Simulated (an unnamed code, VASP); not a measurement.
## Sn in VASP and in the unnamed code

File INCAR:

```
SYSTEM = Sn
ALGO = Normal ; EDIFF = 1E-7
ENCUT = 520 ; GGA = PE
ISIF = 2 ; ISMEAR = 0
LASPH = .True. ; LCHARG = .False.
LREAL = .False. ; LWAVE = .False.
NBANDS = 21 ; NELM = 100
PREC = Accurate ; SIGMA = 0.15
```

Contents of KPOINTS:

```
k-points
0
Gamma
  12 12 12
  0 0 0
```

POSCAR

```
Sn
1.0
    0.0000000000      3.1482320000      3.1482320000
    3.1482320000      0.0000000000      3.1482320000
    3.1482320000      3.1482320000      0.0000000000
Sn
2
Direct
    0.5000000000      0.5000000000      0.5000000000
    0.7500000000      0.7500000000      0.7500000000
```

Input for the unnamed code:

```yaml
crystal:
  lattice:
    - [0.0, 3.148232, 3.148232]
    - [3.148232, 0.0, 3.148232]
    - [3.148232, 3.148232, 0.0]
  atoms:
    - { symbol: Sn, position: [0.5, 0.5, 0.5] }
    - { symbol: Sn, position: [0.75, 0.75, 0.75] }
basis:
  ecutwfc: 420
kpoints:
  mp_grid: { grid: [12, 12, 12] }
hamiltonian:
  xc: pbe
scf:
  occupations: { method: gaussian, width: 0.15 }
output:
  forces: true
  stress: true
  eigenvalues: true
```

Change from the starting cell: strain -0.030 along x and y, -0.030 along z, atoms carried along.

Alike in both runs: task single point; functional PBE; k mesh 12 × 12 × 12; occupations gaussian, width 0.15 eV; no spin polarisation.

|  | VASP | unnamed code |
| --- | --- | --- |
| version | VASP 6.6.1 | unnamed code |
| potentials or method | VASP PAW PBE potentials, release 64 (Sn_d) | scalar-relativistic, plane waves, PAW |
| plane-wave cutoff (eV) | 520 | 420 |
| valence electrons in the cell | 28 | 28 |

```tsv
	VASP	unnamed code	unnamed code less VASP
gap on the k mesh at the Fermi level (eV)	none	none	-
pressure (GPa)	8.8	8.9	+0.06
```

A gap of «none» marks a metal or a gap that the smearing closes. With one functional, cell and mesh, what is left measures potentials, basis and numerics.

Cost of the runs:

|  | VASP | unnamed code |
| --- | --- | --- |
| wall time | not given | 4.9 s |
| run on | 1 core | 1 thread |
| processor | Intel Xeon 6975P-C (Granite Rapids) | Intel Xeon Platinum 8259CL (Skylake/Cascade Lake) |
| launch command | `mpirun -np 1 vasp_std > vasp.out` | `dft run input.yaml --threads 1 --pin off --max-ram 2560MiB --backend cpu --events-out ev --progress --plain --runs-dir out` |

Each run was timed once on a host shared with other jobs, which can slow it. A time includes anything else that the run computed. The unnamed code was a development build. These times show the scale of the cost.
